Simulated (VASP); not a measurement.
# ZnSe (I-4m2) in VASP: further runs

ZnSe is run at these levels: r2SCAN; tasks: single point.

All numbers are computed with VASP 6.6.1; they aren't measurements. Logs are shortened: lines on timing, memory, paths and dates and some standing lists are left out, and cuts for length are marked.

## (1) The cell of the first run

It takes space group I-4m2 (No. 119, tetragonal). Conventional cell: a = 4.046 Å, b = 4.046 Å, c = 5.598 Å, α = 90.00°, β = 90.00°, γ = 90.00°. Within 3.2 Å of Zn (site symmetry -4m2) lie 4 Se at 2.46 Å. Within 3.2 Å of Se (site symmetry -4m2) lie 4 Zn at 2.46 Å.

## (2) Single point, r2SCAN (in-plane strain +0.01, then relaxed in part)

POSCAR

```
ZnSe
1.0
    2.8612590546      2.8612590546      0.0000000000
   -2.8612590546      2.8612590546      0.0000000000
    0.0000000000      2.8612590546      2.7989995753
Zn Se
1 1
Direct
    0.0000000000      0.0000000000      0.0000000000
    0.7500000000      0.2500000000      0.5000000000
```

INCAR.step1

```
PREC     = Accurate       # precision mode
ENCUT    = 520            # plane-wave cutoff, eV
ISMEAR   = 0              # smearing method
SIGMA    = 0.01           # smearing width, eV
LREAL    = False          # projectors in reciprocal space
LASPH    = True           # aspherical terms in the spheres
NELM     = 80             # most SCF steps
NBANDS   = 16             # bands
GGA      = PE             # functional
ALGO     = Normal         # electronic algorithm
EDIFF    = 1E-4           # SCF threshold, eV
LWAVE    = True           # write WAVECAR
LCHARG   = False          # write CHGCAR
```

INCAR.step2

```
PREC     = Accurate       # precision mode
ENCUT    = 520            # plane-wave cutoff, eV
EDIFF    = 1E-7           # SCF threshold, eV
ISMEAR   = 0              # smearing method
SIGMA    = 0.01           # smearing width, eV
LREAL    = False          # projectors in reciprocal space
LASPH    = True           # aspherical terms in the spheres
NELM     = 80             # most SCF steps
ALGO     = Normal         # electronic algorithm
ISIF     = 2              # what is computed and relaxed
LWAVE    = False          # write WAVECAR
LCHARG   = True           # write CHGCAR
METAGGA  = R2SCAN         # meta-GGA
LMIXTAU  = True         
LELF     = True           # ELF
LVHAR    = True         
NBANDS   = 16             # bands
ISTART   = 1
```

KPOINTS

```
regular mesh
0
Gamma
  8 8 8
```

Potentials or basis: VASP PAW PBE potentials, release 64 (Zn, Se).

The run is started by

```console
$ cat potpaw_PBE.64/Zn/POTCAR potpaw_PBE.64/Se/POTCAR > POTCAR
$ cp INCAR.step1 INCAR
$ mpirun -np 1 vasp_std > vasp.out
$ cp INCAR.step2 INCAR
$ mpirun -np 1 vasp_std > vasp.out
```

OUTCAR:

```text
PREC = Accurate
   ENCUT = 520
   EDIFF = 1E-7
   ISMEAR = 0
   LREAL = False
   LASPH = True
   NELM = 80
   ISIF = 2
   METAGGA = R2SCAN
   ISTART = 1

 ion  position               nearest neighbor table
   1  0.000  0.000  0.000-   2 2.46   2 2.46   2 2.46   2 2.46
   2  0.750  0.250  0.500-   1 2.46   1 2.46   1 2.46   1 2.46

  LATTYP: Found a body centered tetragonal cell.
 ALAT       =     4.0464313605
 C/A-ratio  =     1.3834410254

  Lattice vectors:

 A1 = (   2.8612590546,   0.0000000000,  -2.7989995753)
 A2 = (  -2.8612590546,   0.0000000000,  -2.7989995753)
 A3 = (   0.0000000000,   2.8612590546,   2.7989995753)

Analysis of symmetry for initial positions (statically):
=====================================================================
 Subroutine PRICEL returns:
 Original cell was already a primitive cell.

 Routine SETGRP: Setting up the symmetry group for a
 body centered tetragonal supercell.

 Subroutine GETGRP returns: Found  8 space group operations
 (whereof  8 operations were pure point group operations)
 out of a pool of 16 trial point group operations.

The static configuration has the point symmetry D_2d.

Analysis of symmetry for dynamics (positions and initial velocities):
=====================================================================
 Subroutine PRICEL returns:
 Original cell was already a primitive cell.

 Routine SETGRP: Setting up the symmetry group for a
 body centered tetragonal supercell.

 Subroutine GETGRP returns: Found  8 space group operations
 (whereof  8 operations were pure point group operations)
 out of a pool of 16 trial point group operations.

The dynamic configuration has the point symmetry D_2d.

 Subroutine INISYM returns: Found  8 space group operations
 (whereof  8 operations are pure point group operations),
 and found     1 'primitive' translations

----------------------------------------------------------------------------------------

                                     Primitive cell

  volume of cell :      45.8297

  direct lattice vectors                    reciprocal lattice vectors
     2.861259055  2.861259055  0.000000000     0.174748246  0.174748246 -0.178635254
    -2.861259055  2.861259055  0.000000000    -0.174748246  0.174748246 -0.178635254
     0.000000000  2.861259055  2.798999575     0.000000000  0.000000000  0.357270508

  length of vectors
     4.046431360  4.046431360  4.002649373     0.304933522  0.304933522  0.357270508

  position of ions in fractional coordinates (direct lattice)
[... 74 lines left out ...]
   LNONCOLLINEAR =      F non collinear calculations
   LSORBIT =      F    spin-orbit coupling
   LASPH  =      T    aspherical Exc in radial PAW
   ENCUT  =  520.0 eV  38.22 Ry    6.18 a.u.   7.52  7.52  7.44*2*pi/ulx,y,z
   NELM   =     80;   NELMIN=  2; NELMDL=  0     # of ELM steps
   EDIFF  = 0.1E-06   stopping-criterion for ELM
   LREAL  =      F    real-space projection
   EDIFFG = 0.1E-05   stopping-criterion for IOM
   NSW    =      0    number of steps for IOM
   IBRION =     -1    ionic relax: 0-MD 1-quasi-New 2-CG
   NFREE  =      0    steps in history (QN), initial steepest desc. (CG)
   ISIF   =      2    stress and relaxation
   ISYM   =      2    0-nonsym 1-usesym 2-fastsym
   POTIM  = 0.5000    time-step for ionic-motion
   TEBEG  =    0.0;   TEEND  =   0.0 temperature during run
   PSTRESS=    0.0 pullay stress
   NELECT =      18.0000    total number of electrons
   NUPDOWN=      -1.0000    fix difference up-down
   EMIN   =  10.00;   EMAX   =-10.00  energy-range for DOS
   EFERMI =   0.00;   METHOD = LEGACY
   ISMEAR =     0;   SIGMA  =   0.01  broadening in eV -4-tet -1-fermi 0-gaus
   EFERMI_NEDOS =   21; number of points for ismear=-14 and -15
   IALGO  =     38    algorithm
   IMIX   =      4    mixing-type and parameters
     AMIX     =   0.40;   BMIX     =  1.00
     AMIX_MAG =   1.60;   BMIX_MAG =  1.00
  volume/ion in A,a.u.               =      22.91       154.64
  Fermi-wavevector in a.u.,A,eV,Ry     =   1.198901  2.265594 19.556514  1.437363
  Thomas-Fermi vector in A             =   2.334778
   LORBIT       =      0    0 simple, 1 ext, 2 COOP (PROOUT), +10 PAW based schemes
   METAGGA = R2SCAN    functional components
   LHFCALC =     F    Hartree Fock is set to
   AEXX    =    0.0000 exact exchange contribution
   IVDW    =     0    specifies the selected vdW correction
   LEPSILON=     F    determine dielectric tensor
   LRPA    =     F    only Hartree local field effects (RPA)
 non-spin polarized calculation
 Gauss-broadening in eV      SIGMA  =   0.01
  energy-cutoff  :      520.00
  volume of cell :       45.83
 maximum number of plane-waves:      1255
   NGX = 15   NGY = 15   NGZ = 15

 number of electron      18.0000010 magnetization

 Free energy of the ion-electron system (eV)
  ---------------------------------------------------
  ext. energy  EPLUGINS =         0.00000000
  ---------------------------------------------------
  free energy    TOTEN  =       -24.90691052 eV

  energy without entropy =      -24.90691052  energy(sigma->0) =      -24.90691052

 E-fermi :   1.3763     XC(G=0):  -9.8865

 val. band max:        1.2907186858   @ k =   0.0000   0.0000   0.0000
 cond. band min:       3.0731945371   @ k =   0.0000   0.0000   0.0000
 fundamental gap:      1.7824758512
 Fermi energy:         1.3763106916

 k-point     1 :       0.0000    0.0000    0.0000
  band No.  band energies     occupation
      1     -12.4280      2.00000
      2      -5.4334      2.00000
      3      -5.4334      2.00000
      4      -5.4239      2.00000
      5      -5.0321      2.00000
      6      -5.0290      2.00000
[... 433 lines left out ...]
      3      -5.3419      2.00000
      4      -5.2933      2.00000
      5      -5.0411      2.00000
      6      -5.0159      2.00000
[... 8 lines left out ...]
     15      13.1957      0.00000
     16      14.3980      0.00000

 [... further k-points ...]
[... 5 lines left out ...]
  --------------------------------------------------------------------------------------
  -------------------------------------------------------------------------------------
  Total       -0.2042768     -0.2042768      0.0370646      0.0000000      0.0000000      0.0000000
  in kB       -7.1413864     -7.1413864      1.2957532      0.0000000      0.0000000      0.0000000
  external PRESSURE =      -4.3290066 kB  Pullay stress =       0.0000000 kB

 VOLUME and BASIS-vectors are now :
 -----------------------------------------------------------------------------
  energy-cutoff  :      520.00
  volume of cell :       45.83
      direct lattice vectors                 reciprocal lattice vectors
     2.861259055  2.861259055  0.000000000     0.174748246  0.174748246 -0.178635254
    -2.861259055  2.861259055  0.000000000    -0.174748246  0.174748246 -0.178635254
     0.000000000  2.861259055  2.798999575     0.000000000  0.000000000  0.357270508

 POSITION                                       TOTAL-FORCE (eV/Angst)
 -----------------------------------------------------------------------------------
      0.00000      0.00000      0.00000         0.000000     -0.000000      0.000000
      1.43063      4.29189      1.39950        -0.000000      0.000000      0.000000
 -----------------------------------------------------------------------------------
    total drift:                               -0.000006      0.000000     -0.000000

  FREE ENERGIE OF THE ION-ELECTRON SYSTEM (eV)
  ---------------------------------------------------
  free  energy   TOTEN  =       -24.9069105214 eV

  energy  without entropy=      -24.9069105214  energy(sigma->0) =      -24.90691052
```

OUTCAR.step1:

```text
PREC = Accurate
   ENCUT = 520
   ISMEAR = 0
   LREAL = False
   LASPH = True
[... 678 lines left out ...]
      0.00000      0.00000      0.00000         0.000000      0.000000      0.000000
      1.43063      4.29189      1.39950        -0.000000     -0.000000      0.000000
 -----------------------------------------------------------------------------------
    total drift:                                0.000001     -0.000000     -0.000000

  FREE ENERGIE OF THE ION-ELECTRON SYSTEM (eV)
  ---------------------------------------------------
  free  energy   TOTEN  =        -6.0227901505 eV

  energy  without entropy=       -6.0227901505  energy(sigma->0) =       -6.02279015
```

Run time: 3.7 min. Hardware: 1 thread of Intel Xeon Platinum 8259CL at 2.50GHz (Skylake/Cascade Lake), shared host; peak memory 0.19 GiB.

What came out:

* Free energy: -24.9069 eV
* Pressure: -0.4 GPa
* Band gap on the k mesh: 1.78 eV

Caveat: the cell differs from its parent crystal (in-plane strain +0.01, then relaxed in part); the PAW data sets were made with another functional, which shifts forces and pressure a little.

## (3) Single point, r2SCAN (in-plane strain +0.01)

POSCAR: that of step 2 with these lines changed.

```diff
@@ -4,3 +4,3 @@
    -2.8612590546      2.8612590546      0.0000000000
-    0.0000000000      2.8612590546      2.7989995753
+    0.0000000000      2.8612590546      2.8159321785
 Zn Se
```

INCAR.step1

```
  ALGO = Normal
  EDIFF = 1E-4
  ENCUT = 520
  GGA = PE
  ISMEAR = 0
  LASPH = T
  LCHARG = F
  LREAL = F
  LWAVE = T
  NBANDS = 16
  NELM = 60
  PREC = Accurate
  SIGMA = 0.01
```

INCAR.step2

```
  ALGO = Normal
  EDIFF = 1E-6
  ENCUT = 520
  ISIF = 2
  ISMEAR = 0
  ISTART = 1
  LASPH = T
  LCHARG = F
  LMIXTAU = T
  LREAL = F
  LWAVE = F
  METAGGA = R2SCAN
  NBANDS = 16
  NELM = 60
  PREC = Accurate
  SIGMA = 0.01
```

KPOINTS

```
k-points
0
Gamma
  8 8 8
```

Potentials or basis: VASP PAW PBE potentials, release 64 (Zn, Se).

The run is started by

```console
$ cat potpaw_PBE.64/Zn/POTCAR potpaw_PBE.64/Se/POTCAR > POTCAR
$ cp INCAR.step1 INCAR
$ mpirun -np 1 vasp_std > vasp.out
$ cp INCAR.step2 INCAR
$ mpirun -np 1 vasp_std > vasp.out
```

Run time: 3.6 min. Hardware: 1 thread of Intel Xeon Platinum 8259CL at 2.50GHz (Skylake/Cascade Lake), shared host; peak memory 0.19 GiB.

It converged, with:

- Free energy: -24.9066 eV
- Pressure: -0.8 GPa
- Band gap on the k mesh: 1.77 eV

Stress tensor (GPa, compression positive):
```
-1.01  0.00  0.00
 0.00 -1.01  0.00
 0.00  0.00 -0.39
```

Levels at points of the mesh, in eV from the valence-band top:
```csv
k point,band 5,band 6,band 7,band 8,band 9,band 10,band 11,band 12,band 13,band 14
"(0.00, 0.00, 0.00)",-6.29,-6.29,-0.06,-0.06,0.00,1.77,6.28,6.29,6.29,10.49
"(0.50, 0.00, 0.00)",-6.27,-6.14,-5.25,-0.95,-0.86,2.99,6.77,6.90,9.00,11.59
"(0.50, 0.50, 0.00)",-6.25,-6.12,-4.80,-2.21,-2.18,3.35,3.89,11.31,11.85,12.02
"(0.00, 0.00, 0.50)",-6.24,-6.10,-4.71,-2.28,-2.28,3.28,3.73,11.47,11.92,11.92
```

Caveat: the cell differs from its parent crystal (in-plane strain +0.01); the PAW data sets were made with another functional, which shifts forces and pressure a little.
